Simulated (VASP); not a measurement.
Fe, 2 atoms in the cell. The structure is orthorhombic, space group Fmmm (No. 69). Conventional cell: a = 2.997 Å, b = 3.883 Å, c = 3.930 Å, α = 90.00°, β = 90.00°, γ = 90.00°. Fe (site symmetry mmm) has 14 Fe at 2.45 to 3.00 Å within 3.2 Å. 

* Program: VASP 6.6.1
* Task: single point
* Functional: r2SCAN
* Potentials or basis: VASP PAW PBE potentials, release 64 (Fe)
* Cutoff: 520 eV
* k mesh: 11 × 11 × 7
* Occupations: fermi-dirac, width 0.1 eV
* Spin: collinear spin, antiferromagnetic start
* Starting moments: [3.0, -3.0] μB
* Dipole correction: no
* Further INCAR settings: ALGO = Normal; EDIFF = 1e-07; NBANDS = 19

Potentials or basis: VASP PAW PBE potentials, release 64 (Fe).

Run with:

```sh
$ cat potpaw_PBE.64/Fe/POTCAR > POTCAR
$ cp INCAR.step1 INCAR
$ mpirun -np 1 vasp_std > vasp.out
$ cp INCAR.step2 INCAR
$ mpirun -np 1 vasp_std > vasp.out
```

Hardware: 1 thread of AMD EPYC 9R45 96-Core Processor (Zen 5), on a shared host.

Question: Estimate the wall time of this run.

Answer: It took 3.5 min on 1 thread of AMD EPYC 9R45 96-Core Processor (Zen 5), on a shared host, peak memory 0.18 GiB. Counts: k points 144.
